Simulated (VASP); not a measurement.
# LiH in VASP: a series of runs, part 2 of 2

VASP 6.6.1. Earlier steps stand in the parts before.

### 3 Single point, HSE06 (biaxial xy strain -2.3%)

The input, POSCAR:

```
LiH
1.0
    0.0000000000      2.0962132280      2.1451220099
    2.0962132280      0.0000000000      2.1451220099
    2.0962132280      2.0962132280      0.0000000000
Li H
1 1
Direct
    0.0000000000      0.0000000000      0.0000000000
    0.2500000000      0.2500000000      0.2500000000
```

The input, INCAR.step1:

```
SYSTEM = LiH
PREC = Accurate ; ENCUT = 650
EDIFF = 1E-5 ; ISMEAR = 0
SIGMA = 0.01 ; LREAL = .FALSE.
LASPH = .TRUE. ; NELM = 120
ALGO = Normal ; ISIF = 2
LWAVE = .TRUE. ; NBANDS = 9
GGA = PE ; GGA_COMPAT = .FALSE.
```

The input, INCAR.step2:

```
SYSTEM = LiH
PREC = Accurate ; ENCUT = 650
EDIFF = 1E-6 ; ISMEAR = 0
SIGMA = 0.01 ; LREAL = .FALSE.
LASPH = .TRUE. ; NELM = 120
ALGO = Normal ; ISIF = 2
LWAVE = .FALSE. ; LCHARG = .TRUE.
GGA = PE ; LHFCALC = .TRUE.
HFSCREEN = 0.2079 ; PRECFOCK = Normal
LELF = .TRUE. ; LVHAR = .TRUE.
NBANDS = 9 ; ISTART = 1
GGA_COMPAT = .FALSE.
```

The input, KPOINTS:

```
Automatic mesh
0
G
  8 8 8
  0 0 0
```

Potentials or basis: VASP PAW PBE potentials, release 64 (Li_sv, H).

Command:

```console
cat potpaw_PBE.64/Li_sv/POTCAR potpaw_PBE.64/H/POTCAR > POTCAR
cp INCAR.step1 INCAR
mpirun -np 1 vasp_std > vasp.out
cp INCAR.step2 INCAR
mpirun -np 1 vasp_std > vasp.out
```

OUTCAR:

```text
SYSTEM = LiH
   PREC = Accurate
   ENCUT = 650
   EDIFF = 1E-6
   ISMEAR = 0
   LREAL = .FALSE.
   LASPH = .TRUE.
   NELM = 120
   ISIF = 2
   GGA = PE
   LHFCALC = .TRUE.
   HFSCREEN = 0.2079
   PRECFOCK = Normal
   ISTART = 1

 ion  position               nearest neighbor table
   1  0.000  0.000  0.000-
   2  0.250  0.250  0.250-

  LATTYP: Found a body centered tetragonal cell.
 ALAT       =     2.9644931767
 C/A-ratio  =     1.4472099493

  Lattice vectors:

 A1 = (  -2.0962132280,   0.0000000000,   2.1451220099)
 A2 = (   2.0962132280,   0.0000000000,   2.1451220099)
 A3 = (   0.0000000000,   2.0962132280,  -2.1451220099)

Analysis of symmetry for initial positions (statically):
=====================================================================
 Subroutine PRICEL returns:
 Original cell was already a primitive cell.

 Routine SETGRP: Setting up the symmetry group for a
 body centered tetragonal supercell.

 Subroutine GETGRP returns: Found  8 space group operations
 (whereof  8 operations were pure point group operations)
 out of a pool of 16 trial point group operations.

The static configuration has the point symmetry D_2d.

Analysis of symmetry for dynamics (positions and initial velocities):
=====================================================================
 Subroutine PRICEL returns:
 Original cell was already a primitive cell.

 Routine SETGRP: Setting up the symmetry group for a
 body centered tetragonal supercell.

 Subroutine GETGRP returns: Found  8 space group operations
 (whereof  8 operations were pure point group operations)
 out of a pool of 16 trial point group operations.

The dynamic configuration has the point symmetry D_2d.

 Subroutine INISYM returns: Found  8 space group operations
 (whereof  8 operations are pure point group operations),
 and found     1 'primitive' translations

----------------------------------------------------------------------------------------

                                     Primitive cell

  volume of cell :      18.8518

  direct lattice vectors                    reciprocal lattice vectors
     0.000000000  2.096213228  2.145122010    -0.238525353  0.238525353  0.233086975
     2.096213228  0.000000000  2.145122010     0.238525353 -0.238525353  0.233086975
     2.096213228  2.096213228  0.000000000     0.238525353  0.238525353 -0.233086975

  length of vectors
     2.999276302  2.999276302  2.964493177     0.410022226  0.410022226  0.410022226

  position of ions in fractional coordinates (direct lattice)
     0.000000000  0.000000000  0.000000000
     0.250000000  0.250000000  0.250000000

  ion indices of the primitive-cell ions
   primitive index   ion index
                 1           1
                 2           2

----------------------------------------------------------------------------------------

 KPOINTS: Automatic mesh

Automatic generation of k-mesh.
 Grid dimensions read from file:
 generate k-points for:    8    8    8

 Generating k-lattice:

  Cartesian coordinates                     Fractional coordinates (reciprocal lattice)
[... 44 lines left out ...]
   total plane-waves  NPLWV =  21952
   dimension x,y,z NGX =    28 NGY =   28 NGZ =   28
   dimension x,y,z NGXF=    56 NGYF=   56 NGZF=   56
   ions per type =               1   1
   NGX,Y,Z   is equivalent  to a cutoff of  15.52, 15.52, 15.70 a.u.
   NGXF,Y,Z  is equivalent  to a cutoff of  31.04, 31.04, 31.40 a.u.
 SYSTEM =  LiH
   PREC   = accura    normal or accurate (medium, high low for compatibility)
   ISTART =      1    job   : 0-new  1-cont  2-samecut
   ICHARG =      0    charge: 1-file 2-atom 10-const
   ISPIN  =      1    spin polarized calculation?
   LNONCOLLINEAR =      F non collinear calculations
   LSORBIT =      F    spin-orbit coupling
   LASPH  =      T    aspherical Exc in radial PAW
   ENCUT  =  650.0 eV  47.77 Ry    6.91 a.u.   6.23  6.23  6.16*2*pi/ulx,y,z
   NELM   =    120;   NELMIN=  2; NELMDL=  0     # of ELM steps
   EDIFF  = 0.1E-05   stopping-criterion for ELM
   LREAL  =      F    real-space projection
   EDIFFG = 0.1E-04   stopping-criterion for IOM
   NSW    =      0    number of steps for IOM
   IBRION =     -1    ionic relax: 0-MD 1-quasi-New 2-CG
   NFREE  =      0    steps in history (QN), initial steepest desc. (CG)
   ISIF   =      2    stress and relaxation
   ISYM   =      3    0-nonsym 1-usesym 2-fastsym
   POTIM  = 0.5000    time-step for ionic-motion
   TEBEG  =    0.0;   TEEND  =   0.0 temperature during run
   PSTRESS=    0.0 pullay stress
   NELECT =       4.0000    total number of electrons
   NUPDOWN=      -1.0000    fix difference up-down
   EMIN   =  10.00;   EMAX   =-10.00  energy-range for DOS
   EFERMI =   0.00;   METHOD = LEGACY
   ISMEAR =     0;   SIGMA  =   0.01  broadening in eV -4-tet -1-fermi 0-gaus
   EFERMI_NEDOS =   21; number of points for ismear=-14 and -15
   IALGO  =     38    algorithm
   IMIX   =      1    mixing-type and parameters
     AMIX     =   0.40;   BMIX     =  1.00
     AMIX_MAG =   1.60;   BMIX_MAG =  1.00
  volume/ion in A,a.u.               =       9.43        63.61
  Fermi-wavevector in a.u.,A,eV,Ry     =   0.976436  1.845197 12.972170  0.953428
  Thomas-Fermi vector in A             =   2.107055
   LORBIT       =      0    0 simple, 1 ext, 2 COOP (PROOUT), +10 PAW based schemes
   GGA     = PE    functional components
   LHFCALC =     T    Hartree Fock is set to
   PRECFOCK=normal    Normal, Fast or Accurate (Low or Medium for compatibility)
   ENCUT4O =  -1.0   cutoff for four orbital integrals eV
   NKREDX  =     1    reduce k-point grid by
   NKREDY  =     1    reduce k-point grid by
   NKREDZ  =     1    reduce k-point grid by
   AEXX    =    0.2500 exact exchange contribution
   HFSCREEN=    0.2079 screening length (either q_TF or 0.3 A-1)
   HFSCREENC=   0.2079 screening length for correlation (either q_TF or 0.3 A-1)
   ENCUTFOCK=  -1.0 apply spherical cutoff to Coloumb kernel
   IVDW    =     0    specifies the selected vdW correction
   LEPSILON=     F    determine dielectric tensor
   LRPA    =     F    only Hartree local field effects (RPA)
 non-spin polarized calculation
 Gauss-broadening in eV      SIGMA  =   0.01
  energy-cutoff  :      650.00
  volume of cell :       18.85
 maximum number of plane-waves:       725
 NGX is ok and might be reduce to    28

 number of electron       4.0000002 magnetization

 Free energy of the ion-electron system (eV)
  ---------------------------------------------------
  ext. energy  EPLUGINS =         0.00000000
  ---------------------------------------------------
  free energy    TOTEN  =        -6.68151342 eV

  energy without entropy =       -6.68151342  energy(sigma->0) =       -6.68151342

 E-fermi :  -2.1483     XC(G=0):  -6.5920

 val. band max:       -2.2418894159   @ k =  -0.2500   0.2500   0.5000
 cond. band min:       3.0299897161   @ k =   0.5000  -0.0000   0.0000
 fundamental gap:      5.2718791320
 Fermi energy:        -2.1483478039

 k-point     1 :       0.0000    0.0000    0.0000
  band No.  band energies     occupation
      1     -48.4487      2.00000
      2      -6.5780      2.00000
      3      12.8261      0.00000
      4      17.0392      0.00000
      5      17.0641      0.00000
      6      17.0641      0.00000
      7      19.6472      0.00000
      8      19.6634      0.00000
      9      19.6634      0.00000
[... 265 lines left out ...]
 k-point    24 :       0.3750    0.0000    0.1250
  band No.  band energies     occupation
      1     -48.4228      2.00000
      2      -4.4185      2.00000
      3       5.4608      0.00000
      4      12.9636      0.00000
      5      13.6930      0.00000
      6      15.4995      0.00000
      7      19.5630      0.00000
      8      22.0323      0.00000
      9      23.4367      0.00000

 [... further k-points ...]

------------------------ aborting loop because EDIFF is reached ----------------------------------------

  FORCE on cell =-STRESS in cart. coord.  units (eV):
  Direction    XX          YY          ZZ          XY          YZ          ZX
  --------------------------------------------------------------------------------------
  -------------------------------------------------------------------------------------
  Total        0.1010111      0.1010111      0.0562437      0.0000000      0.0000000      0.0000000
  in kB        8.5847356      8.5847356      4.7800443      0.0000000      0.0000000      0.0000000
  external PRESSURE =       7.3165052 kB  Pullay stress =       0.0000000 kB

 VOLUME and BASIS-vectors are now :
 -----------------------------------------------------------------------------
  energy-cutoff  :      650.00
  volume of cell :       18.85
      direct lattice vectors                 reciprocal lattice vectors
     0.000000000  2.096213228  2.145122010    -0.238525353  0.238525353  0.233086975
     2.096213228  0.000000000  2.145122010     0.238525353 -0.238525353  0.233086975
     2.096213228  2.096213228  0.000000000     0.238525353  0.238525353 -0.233086975

 POSITION                                       TOTAL-FORCE (eV/Angst)
 -----------------------------------------------------------------------------------
      0.00000      0.00000      0.00000         0.000000      0.000000      0.000000
      1.04811      1.04811      1.07256        -0.000000     -0.000000     -0.000000
 -----------------------------------------------------------------------------------
    total drift:                               -0.000000      0.000000     -0.000000

  FREE ENERGIE OF THE ION-ELECTRON SYSTEM (eV)
  ---------------------------------------------------
  free  energy   TOTEN  =        -6.6815134215 eV

  energy  without entropy=       -6.6815134215  energy(sigma->0) =       -6.68151342
```

Run time: 6.5 min. Hardware: 1 thread of Intel Xeon 6975P-C (Granite Rapids), shared host; peak memory 0.28 GiB.

Results:

| Item | Value |
| --- | --- |
| Free energy | -6.6815 eV |
| Pressure | 0.7 GPa |
| Band gap on the k mesh | 5.27 eV (least direct gap 6.55 eV) |

Caveat: the cell differs from its parent crystal (biaxial xy strain -2.3%); the structure was generated, so it needn't be the stable form of LiH; the PAW data sets were made with another functional, which shifts forces and pressure a little.
